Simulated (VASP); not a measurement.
# GaP in VASP: single point with PBE+D3(BJ)

Aim: the single point of GaP with PBE+D3(BJ).

All numbers are computed with VASP 6.6.1; they aren't measurements. Logs are shortened: lines on timing, memory, paths and dates and some standing lists are left out, and cuts for length are marked.

### 1 The cell of the first run

The cell holds a slab with vacuum, 4 atoms: a = 3.881 Å, b = 3.881 Å, c = 18.291 Å, α = 90.00°, β = 90.00°, γ = 120.00°.

### 2 Single point, PBE+D3(BJ) (layers slid over each other)

INCAR reads:

```
  PREC = Accurate
  ENCUT = 400
  EDIFF = 1E-6
  ISMEAR = 0
  SIGMA = 0.05
  LREAL = F
  LASPH = T
  NELM = 120
  ALGO = Normal
  ISIF = 2
  LWAVE = F
  LCHARG = F
  LDIPOL = T
  IDIPOL = 3
  DIPOL = 0.5 0.5 0.381
  GGA = PE
  IVDW = 12
  NBANDS = 26
  GGA_COMPAT = F
  NELMDL = -8
```

KPOINTS reads:

```
regular mesh
0
Gamma
  9 9 1
```

POSCAR reads:

```
GaP
1.0
    3.8810980839      0.0000000000      0.0000000000
   -1.9405490420      3.3611295353      0.0000000000
    0.0000000000      0.0000000000     18.2908070583
Ga P
2 2
Direct
    0.3333333333      0.6666666667      0.2676428390
    0.6666666667      0.3333333333      0.5166971052
    0.6666666667      0.3333333333      0.2460252293
    1.0000000000      0.0000000000      0.4950794954
```

Potentials or basis: VASP PAW PBE potentials, release 64 (Ga_d, P).

Command:

```bash
> cat potpaw_PBE.64/Ga_d/POTCAR potpaw_PBE.64/P/POTCAR > POTCAR
> mpirun -np 1 vasp_std > vasp.out
```

OUTCAR:

```text
PREC = Accurate
   ENCUT = 400
   EDIFF = 1E-6
   ISMEAR = 0
   LREAL = F
   LASPH = T
   NELM = 120
   ISIF = 2
   GGA = PE
   IVDW = 12
   NELMDL = -8
 IVDW          = 12

 ion  position               nearest neighbor table
   1  0.333  0.667  0.268-   3 2.28   3 2.28   3 2.28
   2  0.667  0.333  0.517-   4 2.28   4 2.28   4 2.28
   3  0.667  0.333  0.246-   1 2.28   1 2.28   1 2.28
   4  0.000  0.000  0.495-   2 2.28   2 2.28   2 2.28

  LATTYP: Found a hexagonal cell.
 ALAT       =     3.8810980839
 C/A-ratio  =     4.7127917571

  Lattice vectors:

 A1 = (   3.8810980839,   0.0000000000,   0.0000000000)
 A2 = (  -1.9405490420,   3.3611295353,   0.0000000000)
 A3 = (   0.0000000000,   0.0000000000,  18.2908070583)

Analysis of symmetry for initial positions (statically):
=====================================================================
 Subroutine PRICEL returns:
 Original cell was already a primitive cell.

 Routine SETGRP: Setting up the symmetry group for a
 hexagonal supercell.

 Subroutine GETGRP returns: Found  6 space group operations
 (whereof  6 operations were pure point group operations)
 out of a pool of 24 trial point group operations.

The static configuration has the point symmetry C_3v.

Analysis of symmetry for dynamics (positions and initial velocities):
=====================================================================
 Subroutine PRICEL returns:
 Original cell was already a primitive cell.

 Routine SETGRP: Setting up the symmetry group for a
 hexagonal supercell.

 Subroutine GETGRP returns: Found  6 space group operations
 (whereof  6 operations were pure point group operations)
 out of a pool of 24 trial point group operations.

The dynamic configuration has the point symmetry C_3v.

 Subroutine INISYM returns: Found  6 space group operations
 (whereof  6 operations are pure point group operations),
 and found     1 'primitive' translations

----------------------------------------------------------------------------------------

                                     Primitive cell

  volume of cell :     238.6013

  direct lattice vectors                    reciprocal lattice vectors
     3.881098084  0.000000000  0.000000000     0.257659038  0.148759515  0.000000000
    -1.940549042  3.361129535  0.000000000     0.000000000  0.297519030  0.000000000
[... 74 lines left out ...]
   ENCUT  =  400.0 eV  29.40 Ry    5.42 a.u.   6.33  6.33 29.83*2*pi/ulx,y,z
   NELM   =    120;   NELMIN=  2; NELMDL= -8     # of ELM steps
   EDIFF  = 0.1E-05   stopping-criterion for ELM
   LREAL  =      F    real-space projection
[... 7 lines left out ...]
   TEBEG  =    0.0;   TEEND  =   0.0 temperature during run
   PSTRESS=    0.0 pullay stress
   NELECT =      36.0000    total number of electrons
   NUPDOWN=      -1.0000    fix difference up-down
   EMIN   =  10.00;   EMAX   =-10.00  energy-range for DOS
   EFERMI =   0.00;   METHOD = LEGACY
   ISMEAR =     0;   SIGMA  =   0.05  broadening in eV -4-tet -1-fermi 0-gaus
   EFERMI_NEDOS =   21; number of points for ismear=-14 and -15
   IALGO  =     38    algorithm
   IMIX   =      4    mixing-type and parameters
     AMIX     =   0.40;   BMIX     =  1.00
     AMIX_MAG =   1.60;   BMIX_MAG =  1.00
  volume/ion in A,a.u.               =      59.65       402.54
  Fermi-wavevector in a.u.,A,eV,Ry     =   0.871535  1.646962 10.334618  0.759573
  Thomas-Fermi vector in A             =   1.990656
   LORBIT       =      0    0 simple, 1 ext, 2 COOP (PROOUT), +10 PAW based schemes
   GGA     = PE    functional components
   LHFCALC =     F    Hartree Fock is set to
   AEXX    =    0.0000 exact exchange contribution
   IVDW    =    12    specifies the selected vdW correction
   LEPSILON=     F    determine dielectric tensor
   LRPA    =     F    only Hartree local field effects (RPA)
 non-spin polarized calculation
 Gauss-broadening in eV      SIGMA  =   0.05
  energy-cutoff  :      400.00
  volume of cell :      238.60
 maximum number of plane-waves:      4367
 NGX is ok and might be reduce to    28
   NGX = 13   NGY = 13   NGZ = 59

 number of electron      35.9999987 magnetization

 dipolmoment           0.000000      0.000000     -0.107918 electrons x Angstroem

 Free energy of the ion-electron system (eV)
  ---------------------------------------------------
  ext. energy  EPLUGINS =         0.00000000
  ---------------------------------------------------
  free energy    TOTEN  =       -16.53601711 eV

  energy without entropy =      -16.53601711  energy(sigma->0) =      -16.53601711

 E-fermi :  -1.5192     XC(G=0):  -4.3276

 val. band max:       -1.7642133562   @ k =   0.3333   0.3333   0.0000
 cond. band min:      -0.6709049236   @ k =   0.0000   0.0000   0.0000
 fundamental gap:      1.0933084326
 Fermi energy:        -1.5191548436

 k-point     1 :       0.0000    0.0000    0.0000
  band No.  band energies     occupation
      1     -16.9685      2.00000
      2     -16.8351      2.00000
      3     -16.8351      2.00000
      4     -16.7744      2.00000
      5     -16.7744      2.00000
      6     -16.2628      2.00000
[... 337 lines left out ...]
     25       5.3495      0.00000
     26       5.5178      0.00000

------------------------ aborting loop because EDIFF is reached ----------------------------------------

 vacuum level on the upper side and lower side of the slab       (xc-potential included)        -0.751         0.685

 Edisp (eV)   -0.65406

 E8    (eV) :    -0.2834

  FORCE on cell =-STRESS in cart. coord.  units (eV):
  Direction    XX          YY          ZZ          XY          YZ          ZX
  --------------------------------------------------------------------------------------
  -------------------------------------------------------------------------------------
  Total      -0.26366    -0.26366    -0.60790     0.00000    -0.00000     0.00000
  in kB      -1.77046    -1.77046    -4.08196     0.00000    -0.00000     0.00000
  external pressure =       -2.54 kB  Pullay stress =        0.00 kB

 VOLUME and BASIS-vectors are now :
 -----------------------------------------------------------------------------
  energy-cutoff  :      400.00
  volume of cell :      238.60
      direct lattice vectors                 reciprocal lattice vectors
     3.881098084  0.000000000  0.000000000     0.257659038  0.148759515  0.000000000
    -1.940549042  3.361129535  0.000000000     0.000000000  0.297519030  0.000000000
     0.000000000  0.000000000 18.290807058     0.000000000  0.000000000  0.054672273

 POSITION                                       TOTAL-FORCE (eV/Angst)
 -----------------------------------------------------------------------------------
     -0.00000      2.24075      4.89540        -0.000000     -0.000000      0.076645
      1.94055      1.12038      9.45081         0.000000      0.000000     -0.044841
      1.94055      1.12038      4.50000        -0.000000     -0.000000      0.033871
      0.00000      0.00000      9.05540        -0.000000     -0.000000     -0.065675
 -----------------------------------------------------------------------------------
    total drift:                                0.000001     -0.000002     -0.000703

  FREE ENERGIE OF THE ION-ELECTRON SYSTEM (eV)
  ---------------------------------------------------
  free  energy   TOTEN  =       -17.1900754135 eV

  energy  without entropy=      -17.1900754135  energy(sigma->0) =      -17.19007541

 vacuum level on the upper side and lower side of the slab         2.421         3.931
```

OSZICAR:

```text
N       E                     dE             d eps       ncg     rms          rms(c)
DAV:   1     0.203994787524E+03    0.20399E+03   -0.14491E+04   672   0.115E+03
DAV:   2     0.607571651644E+01   -0.19792E+03   -0.18840E+03   744   0.274E+02
DAV:   3    -0.164807979505E+02   -0.22557E+02   -0.22406E+02   800   0.995E+01
[... 17 lines left out ...]
DAV:  21    -0.165359893664E+02   -0.28926E-04   -0.15157E-06   584   0.614E-03    0.116E-03
DAV:  22    -0.165360060631E+02   -0.16697E-04   -0.57196E-07   538   0.318E-03    0.868E-04
DAV:  23    -0.165360139135E+02   -0.78504E-05   -0.23972E-07   504   0.180E-03    0.584E-04
DAV:  24    -0.165360169564E+02   -0.30429E-05   -0.23187E-07   464   0.205E-03    0.622E-04
DAV:  25    -0.165360171130E+02   -0.15664E-06   -0.36703E-08   610   0.123E-03
   1 F= -.17190075E+02 E0= -.17190075E+02  d E =-.257364E-13
```

stdout:

```text
POSCAR found type information on POSCAR GaP
 POSCAR found :  2 types and       4 ions
 scaLAPACK will be used
 LDA part: xc-table for (Slater+PW92), standard interpolation
 POSCAR, INCAR and KPOINTS ok, starting setup
 FFT: planning ... GRIDC
 FFT: planning ... GRID_SOFT
 FFT: planning ... GRID
 WAVECAR not read
 entering main loop
```

Wall time 73 s (1 thread of Intel Xeon 8481C, shared host); peak memory 0.31 GiB.

What came out:

- Free energy: -17.1901 eV
- Largest force: 0.077 eV/Å
- Band gap on the k mesh: 1.09 eV (least direct gap 1.49 eV)
- Dispersion energy per atom: -0.164 eV

Forces in eV/Å, atoms in the order of the input:
```
Ga   0.000  0.000  0.077
Ga   0.000  0.000 -0.045
P    0.000  0.000  0.034
P    0.000  0.000 -0.066
```

Caveat: the cell differs from its parent crystal (layers slid over each other).
